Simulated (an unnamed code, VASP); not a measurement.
**Two plane-wave programs on Al4N3**

```
CELL_PARAMETERS angstrom
3.55157 -3.55157 0.00000
3.55157 3.55157 0.00000
0.00000 0.00000 19.00000
ATOMIC_POSITIONS crystal
Al 0.75000 0.25000 0.46801
Al 0.25000 0.75000 0.46801
Al 0.25000 0.25000 0.53199
Al 0.75000 0.75000 0.53199
N 0.75000 0.25000 0.37127
N 0.25000 0.25000 0.62873
N 0.75000 0.75000 0.62873
```

Alike in both runs: task single point; functional PBE; k mesh 4 × 4 × 1; occupations gaussian, width 0.1 eV; no spin polarisation.

|  | VASP | unnamed code |
| --- | --- | --- |
| version | VASP 6.6.1 | unnamed code |
| potentials or method | VASP PAW PBE potentials, release 64 (Al, N), cutoff 520 eV | scalar-relativistic, plane waves, PAW |
| valence electrons in the cell | 27 | 27 |

|  | VASP | unnamed code | unnamed code less VASP |
| --- | --- | --- | --- |
| gap on the k mesh at the Fermi level (eV) | none | none | - |
| rms of the force components (eV/Å) | 0.564 | 0.576 | +0.0118 |

Atom by atom the forces differ by 0.012 eV/Å (rms over components). A gap of «none» marks a metal or a gap that the smearing closes. With one functional, cell and mesh, what is left measures potentials, basis and numerics. The unnamed code's warnings: slab cell height set.

Time and hardware:

|  | VASP | unnamed code |
| --- | --- | --- |
| wall time | not given | 12 s |
| run on | 1 core | 1 thread |
| processor | Intel Xeon 6975P-C (Granite Rapids) | Arm Neoverse V1 |
| launch command | `mpirun -np 1 vasp_std > vasp.out` | `dft run input.yaml --threads 1 --pin off --max-ram 2048MiB --backend cpu --events-out ev --progress --plain --runs-dir out` |

Each run was timed once on a host shared with other jobs, which can slow it. A time includes anything else that the run computed. The unnamed code was a development build.
